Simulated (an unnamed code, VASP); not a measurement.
## One calculation of GaCo, two programs

File INCAR:

```
SYSTEM = GaCo
ALGO = Fast
EDIFF = 1E-6
ENCUT = 520
GGA = PS
ISIF = 2
ISMEAR = 0
LASPH = .TRUE.
LCHARG = .FALSE.
LREAL = .FALSE.
LWAVE = .FALSE.
NBANDS = 18
NELM = 100
PREC = Accurate
SIGMA = 0.15
```

KPOINTS

```
k-points
0
G
  16 16 16
  0 0 0
```

File POSCAR:

```
GaCo
1.0
    2.8831000000      0.0000000000      0.0000000000
    0.0000000000      2.8831000000      0.0000000000
    0.0000000000      0.0000000000      2.8831000000
Ga Co
1 1
Direct
    0.5000000000      0.5000000000      0.5000000000
   -0.0245259194     -0.0245259194      0.0000000000
```

Input for the unnamed code:

```yaml
crystal:
  lattice:
    - [2.8831, 0.0, 0.0]
    - [0.0, 2.8831, 0.0]
    - [0.0, 0.0, 2.8831]
  atoms:
    - { symbol: Ga, position: [0.5, 0.5, 0.5] }
    - { symbol: Co, position: [-0.0245259194, -0.0245259194, 0.0] }
basis:
  ecutwfc: 420
kpoints:
  mp_grid: { grid: [16, 16, 16] }
hamiltonian:
  xc: pbesol
scf:
  occupations: { method: gaussian, width: 0.15 }
output:
  forces: true
  stress: true
  eigenvalues: true
```

Alike in both runs: task single point; functional PBEsol; k mesh 16 × 16 × 16; occupations gaussian, width 0.15 eV; no spin polarisation.

|  | VASP | unnamed code |
| --- | --- | --- |
| version | VASP 6.6.1 | unnamed code |
| potentials or method | VASP PAW PBE potentials, release 64 (Ga_d, Co) | scalar-relativistic, plane waves, PAW |
| plane-wave cutoff (eV) | 520 | 420 |
| valence electrons in the cell | 22 | 30 |

The unnamed code gave:

| Item | Value |
| --- | --- |
| gap on the k mesh at the Fermi level (eV) | none |
| pressure (GPa) | -7.3 |
| traceless stress, the component that is largest in VASP (GPa) | 0.87 |
| rms of the force components (eV/Å) | 0.333 |

What did VASP give for the same quantities?

gap on the k mesh at the Fermi level (eV): none; pressure (GPa): -7.1; traceless stress, the component that is largest in VASP (GPa): 0.87; rms of the force components (eV/Å): 0.335.

VASP's potentials were made for PBE, not for PBEsol. Atom by atom the forces differ by 0.002 eV/Å (rms over components). A gap of «none» marks a metal or a gap that the smearing closes. With one functional, cell and mesh, what is left measures potentials, basis and numerics. VASP's potentials hold 22 valence electrons a cell and the unnamed code's 30, so a difference there can come from the potentials and not from the codes.

Time and hardware:

|  | unnamed code | VASP |
| --- | --- | --- |
| wall time | 24 s | not given |
| run on | 1 thread | 1 core |
| processor | Arm Neoverse V1 | AMD EPYC 7R13 (Zen 3) |
| launch command | `dft run input.yaml --threads 1 --pin off --max-ram 2560MiB --backend cpu --events-out ev --progress --plain --runs-dir out` | `mpirun -np 1 vasp_std > vasp.out` |

Each run was timed once on a host shared with other jobs, which can slow it. A run may also have computed things that aren't shown. The unnamed code was a development build.
